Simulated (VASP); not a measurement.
Input of a VASP 6.6.1 run:

POSCAR

```
TiO
1.0
    4.9890877700      0.0000000000      0.0000000000
   -2.4945438900      4.3206767500      0.0000000000
    0.0000000000      0.0000000000      2.8733134400
Ti O
3 3
Direct
    0.6666666700      0.3333333300      0.5000000000
    0.3333333300      0.6666666700      0.5000000000
    0.0000000000      0.0000000000      0.0000000000
    0.6055592400      0.6055592400      0.0000000000
    0.3944407600      0.0000000000      0.0000000000
    0.0000000000      0.3944407600      0.0000000000
```

INCAR.step1

```
  PREC = Accurate
  ENCUT = 660
  ISMEAR = 0
  SIGMA = 0.1
  LREAL = F
  LASPH = T
  NELM = 120
  NBANDS = 36
  GGA = PE
  ALGO = Normal
  EDIFF = 1E-5
  LWAVE = T
  LCHARG = F
  GGA_COMPAT = F
```

Contents of INCAR.step2:

```
  PREC = Accurate
  ENCUT = 660
  EDIFF = 1E-6
  ISMEAR = 0
  SIGMA = 0.1
  LREAL = F
  LASPH = T
  NELM = 120
  ALGO = Normal
  ISIF = 2
  LWAVE = F
  LCHARG = F
  METAGGA = R2SCAN
  LMIXTAU = T
  NBANDS = 36
  ISTART = 1
  GGA_COMPAT = F
```

Contents of KPOINTS:

```
regular mesh
0
Gamma
  6 6 6
```

Potentials or basis: VASP PAW PBE potentials, release 64 (Ti_sv, O).

The run is started by

```console
$ cat potpaw_PBE.64/Ti_sv/POTCAR potpaw_PBE.64/O/POTCAR > POTCAR
$ cp INCAR.step1 INCAR
$ mpirun -np 1 vasp_std > vasp.out
$ cp INCAR.step2 INCAR
$ mpirun -np 1 vasp_std > vasp.out
```

Task: What does it give for the band gap on the k mesh?

Result: Zero (bands 27 and 28 overlap by 1.33 eV).

Task: Estimate the pressure.

Result: -0.1 GPa.

Stress tensor (GPa, compression positive):
```
-0.24  0.00  0.00
 0.00 -0.24  0.00
 0.00  0.00  0.26
```

Caveat: the k points lie up to 0.36 Å⁻¹ apart, too coarse for converged energies and pressures of a metal; the PAW data sets were made with another functional, which shifts forces and pressure a little; semilocal functionals often make such compounds metallic where correlation or magnetic order opens a gap, which also shifts bond lengths.

Time and hardware: the r2SCAN single point behind this (6 atoms in its input) needed 5.3 min (wall time) on one MPI rank of Intel Xeon 8481C. The host was shared with other jobs, which can slow a run.
